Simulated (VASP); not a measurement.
# Ta6N8O (a cell with a defect) in VASP: single point with r2SCAN

Aim: the single point of Ta6N8O (a cell with a defect) with r2SCAN.

Everything below comes from runs of VASP 6.6.1. Logs are shortened: lines on timing, memory, paths and dates and some standing lists are left out, and cuts for length are marked.

## 1. The cell of the first run

The cell holds a defect, 15 atoms: a = 6.245 Å, b = 6.245 Å, c = 6.245 Å, α = 60.00°, β = 60.00°, γ = 60.00°.

## 2. Single point, r2SCAN

The input, POSCAR:

```
Ta6N8O
1.0
    0.0000000000      4.4157308800      4.4157308800
    4.4157308800      0.0000000000      4.4157308800
    4.4157308800      4.4157308800      0.0000000000
O N Ta
1 8 6
Direct
    0.3511966800      0.3518309500      0.3793805900
   -0.0114369600     -0.0126739700      0.0057060200
   -0.0130795300     -0.0144086200      0.4881695700
   -0.0250272900      0.5138162800     -0.0091361700
   -0.0613308400      0.5172193000      0.5074213500
    0.5154675000     -0.0264752000     -0.0093437300
    0.5191578300     -0.0617969900      0.5066641200
    0.5095919000      0.5085776200     -0.0555102100
    0.5097089200      0.5085674400      0.5048214000
    0.2492333800      0.7306394900      0.2408884400
    0.2489953100      0.7525578600      0.7368151400
    0.7296077500      0.2472611600      0.2424365500
    0.7513860800      0.2462973500      0.7388757400
    0.7403939600      0.7364647500      0.2422744200
    0.7413563800      0.7372781000      0.7527330900
```

The input, INCAR.step1:

```
SYSTEM = Ta6N8O
ALGO = Normal
EDIFF = 1E-5
ENCUT = 580
GGA = PE
GGA_COMPAT = .False.
ISMEAR = 1
LASPH = .True.
LCHARG = .False.
LREAL = .False.
LWAVE = .True.
NBANDS = 69
NELM = 120
PREC = Accurate
SIGMA = 0.1
```

The input, INCAR.step2:

```
SYSTEM = Ta6N8O
ALGO = Normal
EDIFF = 1E-6
ENCUT = 580
GGA_COMPAT = .False.
ISIF = 2
ISMEAR = 1
ISTART = 1
LASPH = .True.
LCHARG = .False.
LMIXTAU = .True.
LREAL = .False.
LWAVE = .False.
METAGGA = R2SCAN
NBANDS = 69
NELM = 120
PREC = Accurate
SIGMA = 0.1
```

The input, KPOINTS:

```
k-points
0
Gamma
  4 4 4
  0 0 0
```

Potentials or basis: VASP PAW PBE potentials, release 64 (O, N, Ta_pv).

The run is started by

```bash
$ cat potpaw_PBE.64/O/POTCAR potpaw_PBE.64/N/POTCAR potpaw_PBE.64/Ta_pv/POTCAR > POTCAR
$ cp INCAR.step1 INCAR
$ mpirun -np 1 vasp_std > vasp.out
$ cp INCAR.step2 INCAR
$ mpirun -np 1 vasp_std > vasp.out
```

OUTCAR:

```text
SYSTEM = Ta6N8O
   EDIFF = 1E-6
   ENCUT = 580
   ISIF = 2
   ISMEAR = 1
   ISTART = 1
   LASPH = .True.
   LREAL = .False.
   METAGGA = R2SCAN
   NELM = 120
   PREC = Accurate

 ion  position               nearest neighbor table
   1  0.351  0.352  0.379-  12 1.93  10 1.94
   2  0.989  0.987  0.006-  10 2.19  12 2.20  14 2.21  11 2.23  13 2.23
   3  0.987  0.986  0.488-  15 2.18  10 2.22  12 2.22  11 2.26  13 2.26
   4  0.975  0.514  0.991-  15 2.08  14 2.10  12 2.26  11 2.27
   5  0.939  0.517  0.507-  13 2.04  14 2.06  15 2.07  10 2.33
   6  0.515  0.974  0.991-  15 2.09  14 2.11  13 2.25  10 2.25
   7  0.519  0.938  0.507-  11 2.03  14 2.07  15 2.08  12 2.31
   8  0.510  0.509  0.944-  15 2.05  13 2.07  11 2.08  12 2.30  10 2.30
   9  0.510  0.509  0.505-  14 2.04  13 2.11  11 2.11  12 2.33  10 2.33
  10  0.249  0.731  0.241-   1 1.94   2 2.19   3 2.22   6 2.25   8 2.30   9 2.33   5 2.33  12 3.01
                            15 3.06  11 3.08  14 3.09  14 3.16  11 3.17  15 3.18  12 3.24
  11  0.249  0.753  0.737-   7 2.03   8 2.08   9 2.11   2 2.23   3 2.26   4 2.27  15 3.08  14 3.08
                            10 3.08  13 3.10  13 3.15  10 3.17  14 3.17  15 3.17
  12  0.730  0.247  0.242-   1 1.93   2 2.20   3 2.22   4 2.26   8 2.30   7 2.31   9 2.33  10 3.01
                            15 3.06  13 3.08  14 3.09  14 3.16  13 3.17  15 3.19  10 3.24
  13  0.751  0.246  0.739-   5 2.04   8 2.07   9 2.11   2 2.23   6 2.25   3 2.26  15 3.08  12 3.08
                            14 3.08  11 3.10  11 3.15  14 3.17  12 3.17  15 3.17
  14  0.740  0.736  0.242-   9 2.04   5 2.06   7 2.07   4 2.10   6 2.11   2 2.21  15 3.05  11 3.08
                            13 3.08  12 3.09  10 3.09  10 3.16  12 3.16  13 3.17  11 3.17  15 3.19
  15  0.741  0.737  0.753-   8 2.05   5 2.07   7 2.08   4 2.08   6 2.09   3 2.18  14 3.05  12 3.06
                            10 3.06  11 3.08  13 3.08  13 3.17  11 3.17  10 3.18  12 3.19  14 3.19

  LATTYP: Found a face centered cubic cell.
 ALAT       =     8.8314617600

  Lattice vectors:

 A1 = (   0.0000000000,   4.4157308800,   4.4157308800)
 A2 = (   4.4157308800,   0.0000000000,   4.4157308800)
 A3 = (   4.4157308800,   4.4157308800,   0.0000000000)

Analysis of symmetry for initial positions (statically):
=====================================================================
 Subroutine PRICEL returns:
 Original cell was already a primitive cell.

 Routine SETGRP: Setting up the symmetry group for a
 face centered cubic supercell.

 Subroutine GETGRP returns: Found  1 space group operations
 (whereof  1 operations were pure point group operations)
 out of a pool of 48 trial point group operations.

The static configuration has the point symmetry C_1 .

Analysis of symmetry for dynamics (positions and initial velocities):
=====================================================================
 Subroutine PRICEL returns:
 Original cell was already a primitive cell.

 Routine SETGRP: Setting up the symmetry group for a
 face centered cubic supercell.

 Subroutine GETGRP returns: Found  1 space group operations
 (whereof  1 operations were pure point group operations)
 out of a pool of 48 trial point group operations.

The dynamic configuration has the point symmetry C_1 .

 Subroutine INISYM returns: Found  1 space group operations
 (whereof  1 operations are pure point group operations),
 and found     1 'primitive' translations

----------------------------------------------------------------------------------------

                                     Primitive cell

  volume of cell :     172.2018

  direct lattice vectors                    reciprocal lattice vectors
     0.000000000  4.415730880  4.415730880    -0.113231538  0.113231538  0.113231538
     4.415730880  0.000000000  4.415730880     0.113231538 -0.113231538  0.113231538
     4.415730880  4.415730880  0.000000000     0.113231538  0.113231538 -0.113231538

  length of vectors
     6.244786498  6.244786498  6.244786498     0.196122777  0.196122777  0.196122777

  position of ions in fractional coordinates (direct lattice)
     0.351196680  0.351830950  0.379380590
     0.988563040  0.987326030  0.005706020
     0.986920470  0.985591380  0.488169570
     0.974972710  0.513816280  0.990863830
     0.938669160  0.517219300  0.507421350
     0.515467500  0.973524800  0.990656270
     0.519157830  0.938203010  0.506664120
     0.509591900  0.508577620  0.944489790
     0.509708920  0.508567440  0.504821400
     0.249233380  0.730639490  0.240888440
     0.248995310  0.752557860  0.736815140
     0.729607750  0.247261160  0.242436550
     0.751386080  0.246297350  0.738875740
     0.740393960  0.736464750  0.242274420
     0.741356380  0.737278100  0.752733090

  ion indices of the primitive-cell ions
   primitive index   ion index
[... 45 lines left out ...]
  0.250000  0.000000  0.000000      2.000000
  0.000000  0.250000  0.000000      2.000000
  0.000000  0.000000  0.250000      2.000000
  0.250000  0.250000  0.250000      2.000000
  0.500000  0.000000  0.000000      1.000000
[... 16 lines left out ...]
  0.250000  0.500000  0.500000      2.000000
  0.500000  0.000000  0.250000      2.000000
 [... further k-points ...]
   k-points           NKPTS =     36   k-points in BZ     NKDIM =     36   number of bands    NBANDS=     69
   number of dos      NEDOS =    301   number of ions     NIONS =     15
   total plane-waves  NPLWV = 125000
   dimension x,y,z NGX =    50 NGY =   50 NGZ =   50
   dimension x,y,z NGXF=   100 NGYF=  100 NGZF=  100
   ions per type =               1   8   6
   NGX,Y,Z   is equivalent  to a cutoff of  13.31, 13.31, 13.31 a.u.
   NGXF,Y,Z  is equivalent  to a cutoff of  26.62, 26.62, 26.62 a.u.
 SYSTEM =  Ta6N8O
   PREC   = accura    normal or accurate (medium, high low for compatibility)
   ISTART =      1    job   : 0-new  1-cont  2-samecut
   ICHARG =      0    charge: 1-file 2-atom 10-const
   ISPIN  =      1    spin polarized calculation?
   LNONCOLLINEAR =      F non collinear calculations
   LSORBIT =      F    spin-orbit coupling
   LASPH  =      T    aspherical Exc in radial PAW
   ENCUT  =  580.0 eV  42.63 Ry    6.53 a.u.  12.26 12.26 12.26*2*pi/ulx,y,z
   NELM   =    120;   NELMIN=  2; NELMDL=  0     # of ELM steps
   EDIFF  = 0.1E-05   stopping-criterion for ELM
   LREAL  =      F    real-space projection
   EDIFFG = 0.1E-04   stopping-criterion for IOM
   NSW    =      0    number of steps for IOM
   IBRION =     -1    ionic relax: 0-MD 1-quasi-New 2-CG
   NFREE  =      0    steps in history (QN), initial steepest desc. (CG)
   ISIF   =      2    stress and relaxation
   ISYM   =      2    0-nonsym 1-usesym 2-fastsym
   POTIM  = 0.5000    time-step for ionic-motion
   TEBEG  =    0.0;   TEEND  =   0.0 temperature during run
   PSTRESS=    0.0 pullay stress
   NELECT =     112.0000    total number of electrons
   NUPDOWN=      -1.0000    fix difference up-down
   EMIN   =  10.00;   EMAX   =-10.00  energy-range for DOS
   EFERMI =   0.00;   METHOD = LEGACY
   ISMEAR =     1;   SIGMA  =   0.10  broadening in eV -4-tet -1-fermi 0-gaus
   EFERMI_NEDOS =   21; number of points for ismear=-14 and -15
   IALGO  =     38    algorithm
   IMIX   =      4    mixing-type and parameters
     AMIX     =   0.40;   BMIX     =  1.00
     AMIX_MAG =   1.60;   BMIX_MAG =  1.00
  volume/ion in A,a.u.               =      11.48        77.47
  Fermi-wavevector in a.u.,A,eV,Ry     =   1.418409  2.680405 27.373357  2.011885
  Thomas-Fermi vector in A             =   2.539538
   LORBIT       =      0    0 simple, 1 ext, 2 COOP (PROOUT), +10 PAW based schemes
   METAGGA = R2SCAN    functional components
   LHFCALC =     F    Hartree Fock is set to
   AEXX    =    0.0000 exact exchange contribution
   IVDW    =     0    specifies the selected vdW correction
   LEPSILON=     F    determine dielectric tensor
   LRPA    =     F    only Hartree local field effects (RPA)
 non-spin polarized calculation
 Methfessel and Paxton  Order N= 1 SIGMA  =   0.10
  energy-cutoff  :      580.00
  volume of cell :      172.20
 maximum number of plane-waves:      5577
 NGX is ok and might be reduce to    50
   NGX = 25   NGY = 25   NGZ = 25

 number of electron     112.0000003 magnetization

 Free energy of the ion-electron system (eV)
  ---------------------------------------------------
  ext. energy  EPLUGINS =         0.00000000
  ---------------------------------------------------
  free energy    TOTEN  =      -385.50424287 eV

  energy without entropy =     -385.50790956  energy(sigma->0) =     -385.50546510

 E-fermi :   6.5177     XC(G=0): -13.0037

 val. band max:        6.4436446328   @ k =   0.5000   0.0000   0.2500
 cond. band min:       6.5362571018   @ k =   0.0000   0.0000   0.5000
 fundamental gap:      0.0926124690
 Fermi energy:         6.5176964906

 k-point     1 :       0.0000    0.0000    0.0000
  band No.  band energies     occupation
      1     -31.3419      2.00000
      2     -31.2529      2.00000
      3     -31.2363      2.00000
      4     -31.0782      2.00000
      5     -31.0208      2.00000
      6     -31.0115      2.00000
[... 1693 lines left out ...]
     67       9.3408      0.00000
     68       9.5718      0.00000

 [... further k-points ...]

 [bands above 68 left out]

------------------------ aborting loop because EDIFF is reached ----------------------------------------

  FORCE on cell =-STRESS in cart. coord.  units (eV):
  Direction    XX          YY          ZZ          XY          YZ          ZX
  --------------------------------------------------------------------------------------
  -------------------------------------------------------------------------------------
  Total        4.3391136      4.3425606     -4.7037186     -0.1521354     -0.0531191     -0.3273933
  in kB       40.3714003     40.4034714    -43.7637092     -1.4154781     -0.4942236     -3.0460893
  external PRESSURE =      12.3370541 kB  Pullay stress =       0.0000000 kB

 VOLUME and BASIS-vectors are now :
 -----------------------------------------------------------------------------
  energy-cutoff  :      580.00
  volume of cell :      172.20
      direct lattice vectors                 reciprocal lattice vectors
     0.000000000  4.415730880  4.415730880    -0.113231538  0.113231538  0.113231538
     4.415730880  0.000000000  4.415730880     0.113231538 -0.113231538  0.113231538
     4.415730880  4.415730880  0.000000000     0.113231538  0.113231538 -0.113231538

 POSITION                                       TOTAL-FORCE (eV/Angst)
 -----------------------------------------------------------------------------------
      3.22883      3.22603      3.10438         0.000954     -0.009030      0.181814
      4.38496      4.39042      8.72499        -0.007624     -0.004948     -0.177256
      6.50773      6.51360      8.71008         0.013298      0.017372     -0.188755
      6.64426      8.68061      6.57409         0.131400     -0.145018      0.024412
      4.52454      6.38555      6.42881         0.157743     -0.155566     -0.103802
      8.67330      6.65064      6.57499        -0.143933      0.131821      0.023101
      6.38014      4.52975      6.43531        -0.155337      0.157778     -0.116657
      6.41635      6.42083      4.49596        -0.076945     -0.078726      0.237539
      4.47485      4.47989      4.49643         0.057655      0.055918      0.235085
      4.29001      2.16425      4.32685        -0.184990      0.139311     -0.120177
      6.57667      4.35307      4.42259        -0.058928      0.120786      0.207123
      2.16237      4.29229      4.31359         0.129325     -0.177918     -0.115829
      4.35026      6.58060      4.40550         0.124219     -0.063300      0.196885
      4.32185      4.33920      6.52141         0.097489      0.098062     -0.142674
      6.57949      6.59750      6.52925        -0.084324     -0.086541     -0.140809
 -----------------------------------------------------------------------------------
    total drift:                                0.000285      0.000743     -0.000051

  FREE ENERGIE OF THE ION-ELECTRON SYSTEM (eV)
  ---------------------------------------------------
  free  energy   TOTEN  =      -385.5042428650 eV

  energy  without entropy=     -385.5079095577  energy(sigma->0) =     -385.50546510
```

Wall time 79 min (1 thread of Intel Xeon 8259CL, shared host); peak memory 0.63 GiB.

Results:

| Item | Value |
| --- | --- |
| Free energy | -385.5042 eV |
| Pressure | 1.2 GPa |
| Largest force | 0.262 eV/Å |
| Band gap on the k mesh | zero (bands 56 and 57 overlap by 1.31 eV) |

Forces in eV/Å, atoms in the order of the input:
```
O    0.001 -0.009  0.182
N   -0.008 -0.005 -0.177
N    0.013  0.017 -0.189
N    0.131 -0.145  0.024
N    0.158 -0.156 -0.104
N   -0.144  0.132  0.023
N   -0.155  0.158 -0.117
N   -0.077 -0.079  0.238
N    0.058  0.056  0.235
Ta  -0.185  0.139 -0.120
Ta  -0.059  0.121  0.207
Ta   0.129 -0.178 -0.116
Ta   0.124 -0.063  0.197
Ta   0.097  0.098 -0.143
Ta  -0.084 -0.087 -0.141
```

Stress tensor (GPa, compression positive):
```
 4.04 -0.14 -0.30
-0.14  4.04 -0.05
-0.30 -0.05 -4.38
```

Levels at points of the mesh, in eV from the Fermi level:
```
           k point  band 52  band 53  band 54  band 55  band 56  band 57  band 58  band 59  band 60  band 61
(0.00, 0.00, 0.00)    -2.43    -2.40    -1.97    -1.69    -1.62     0.36     0.85     1.08     1.39     1.65
(0.50, 0.00, 0.00)    -2.27    -1.76    -1.35    -0.82    -0.64    -0.55     0.81     1.02     1.14     1.40
(0.00, 0.50, 0.00)    -2.28    -1.74    -1.36    -0.81    -0.65    -0.55     0.80     1.04     1.14     1.37
(0.00, 0.00, 0.50)    -2.45    -1.84    -1.37    -0.70    -0.36    -0.22     0.02     0.80     1.07     1.93
(0.50, 0.50, 0.50)    -2.44    -1.83    -1.38    -0.71    -0.37    -0.28     0.07     0.76     1.04     1.98
(0.50, 0.50, 0.00)    -2.87    -1.74    -1.54    -1.29     0.76     1.00     1.14     1.43     1.46     1.58
(0.00, 0.50, 0.50)    -2.81    -1.52    -1.46    -0.48    -0.29     0.62     0.70     1.35     1.43     1.58
(0.50, 0.00, 0.50)    -2.81    -1.51    -1.47    -0.48    -0.28     0.61     0.70     1.35     1.42     1.58
```

Caveat: the PAW data sets were made with another functional, which shifts forces and pressure a little; spin-orbit coupling is left out, which moves the levels of the heavy elements.
